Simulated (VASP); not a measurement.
Here is a VASP 6.6.1 calculation.

INCAR

```
PREC = Accurate
ENCUT = 520
EDIFF = 1E-6
ISMEAR = 0
SIGMA = 0.15
LREAL = False
LASPH = True
NELM = 80
ALGO = Normal
ISIF = 2
LWAVE = False
LCHARG = False
GGA = PE
NBANDS = 50
```

The input KPOINTS:

```
Automatic mesh
0
Gamma
  12 12 5
```

POSCAR

```
SnO
1.0
   -3.8020000000      0.0000000000      0.0000000000
    0.0000000000     -3.8020000000      0.0000000000
    0.0000000000      0.0000000000      9.9220000000
Sn O
4 4
Direct
    0.0000000000      0.5000000000      0.8473479137
    0.0000000000      0.5000000000      0.3599461802
    0.5000000000      0.0000000000      0.1274555533
    0.5000000000      0.0000000000      0.6148572868
    0.0000000000      0.0000000000      0.7311026003
    0.0000000000      0.0000000000      0.2437008668
    0.5000000000      0.5000000000      0.7311026003
    0.5000000000      0.5000000000      0.2437008668
```

Potentials or basis: VASP PAW PBE potentials, release 64 (Sn_d, O).

The run is started by

```sh
$ cat potpaw_PBE.64/Sn_d/POTCAR potpaw_PBE.64/O/POTCAR > POTCAR
$ mpirun -np 1 vasp_std > vasp.out
```

(1) Estimate the band gap on the k mesh.

(2) What does it give for the largest force?

(3) Estimate the pressure.

Answers

(1) 0.21 eV.

(2) 0.563 eV/Å.

(3) 4.2 GPa.

Caveat: the cell differs from its parent crystal (the distance across one plane changed); the cell stands under pressure; semilocal functionals underestimate gaps, and a narrow one can read as zero; spin-orbit coupling is left out, which moves the levels of the heavy elements.

Cost: the PBE single point behind this (8 atoms in its input) took 16 min of wall time on one MPI rank of Intel Xeon (Emerald Rapids). The host was shared, so the time is rough.
